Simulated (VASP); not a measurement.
Set up this calculation in VASP 6.6.1, as the native input.

```yaml
Task: single point
Functional: r2SCAN
Potentials_or_basis: VASP PAW PBE potentials, release 64 (Al)
Cutoff: 550 eV
k_mesh: 18 × 18 × 18
Occupations: gaussian, width 0.1 eV
Spin: no spin polarisation
Dipole_correction: no
Further_INCAR_settings: ALGO = Normal; EDIFF = 1e-06; NBANDS = 8
```

The system is Al.

```
Al
1.0
     0.00000    1.99547    1.99547
     1.99547    0.00000    1.99547
     1.99547    1.99547    0.00000
Al
1
Direct
  0.00000 0.00000 0.00000
```

One way to write it, as run:

POSCAR

```
Al
1.0
    0.0000000000      1.9954661599      1.9954661599
    1.9954661599      0.0000000000      1.9954661599
    1.9954661599      1.9954661599      0.0000000000
Al
1
Direct
    0.0000000000      0.0000000000      0.0000000000
```

INCAR.step1

```
SYSTEM = Al
PREC = Accurate
ENCUT = 550
ISMEAR = 0
SIGMA = 0.1
LREAL = .False.
LASPH = .True.
NELM = 120
NBANDS = 8
GGA = PE
ALGO = Normal
EDIFF = 1E-5
LWAVE = .True.
LCHARG = .False.
GGA_COMPAT = .False.
```

INCAR.step2

```
SYSTEM = Al
PREC = Accurate
ENCUT = 550
EDIFF = 1E-6
ISMEAR = 0
SIGMA = 0.1
LREAL = .False.
LASPH = .True.
NELM = 120
ALGO = Normal
ISIF = 2
LWAVE = .False.
LCHARG = .True.
METAGGA = R2SCAN
LMIXTAU = .True.
LELF = .True.
LVHAR = .True.
NBANDS = 8
ISTART = 1
GGA_COMPAT = .False.
```

KPOINTS

```
regular mesh
0
Gamma
  18 18 18
  0 0 0
```

Potentials or basis: VASP PAW PBE potentials, release 64 (Al).

Run with:

```console
$ cat potpaw_PBE.64/Al/POTCAR > POTCAR
$ cp INCAR.step1 INCAR
$ mpirun -np 1 vasp_std > vasp.out
$ cp INCAR.step2 INCAR
$ mpirun -np 1 vasp_std > vasp.out
```

Results of the run:

| Quantity | Value |
| --- | --- |
| Pressure | -0.2 GPa |
| Band gap on the k mesh | zero (an odd number of electrons rules out a gap without spin polarisation) |

Caveat: the PAW data sets were made with another functional, which shifts forces and pressure a little.

Run time: 60 s on 1 thread of Intel Xeon 8481C, with other jobs on the host, peak memory 0.15 GiB.
